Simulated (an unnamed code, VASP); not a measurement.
## One calculation of TiO2, two programs

```
CELL_PARAMETERS angstrom
4.59400 -0.02297 -0.02297
-0.02297 4.59400 -0.02297
-0.01480 -0.01480 2.95900
ATOMIC_POSITIONS crystal
Ti 0.00000 0.00000 0.00000
Ti 0.50000 0.50000 0.50000
O 0.30600 0.30600 0.00000
O 0.19400 0.80600 0.50000
O 0.69400 0.69400 0.00000
O 0.80600 0.19400 0.50000
```

Change from the starting cell: equal xy, yz and zx shear strains of -1 %.

Alike in both runs: task single point; functional PBE; k mesh 7 × 7 × 10; occupations fermi-dirac, width 0.05 eV; no spin polarisation.

```csv
,VASP,unnamed code
version,VASP 6.6.1,unnamed code
potentials or method,"VASP PAW PBE potentials, release 64 (Ti_sv, O), cutoff 520 eV","all-electron LAPW, scalar-relativistic"
```

VASP gave:

* gap on the k mesh at the Fermi level (eV): 1.91
* pressure (GPa): 6.2
* traceless stress, the component that is largest in VASP (GPa): 2.30
* rms of the force components (eV/Å): 0.131

**Question.** Estimate the unnamed code's values.

**Answer.** gap on the k mesh at the Fermi level (eV): 1.93; pressure (GPa): 5.5; traceless stress, the component that is largest in VASP (GPa): 2.28; rms of the force components (eV/Å): 0.117.

Atom by atom the forces differ by 0.014 eV/Å (rms over components). The unnamed code ran all-electron here, and VASP with PAW potentials.

Time and hardware:

- unnamed code: 172 s of wall time on 2 threads of an Arm Neoverse V1, started by `dft run input.yaml --threads 2 --pin off --max-ram 6144MiB --backend cpu --events-out ev --progress --plain --runs-dir out`.

Each run was timed once on a shared host, so it is rough. A time includes anything else that the run computed. The unnamed code was a development build. These times show the scale of the cost.
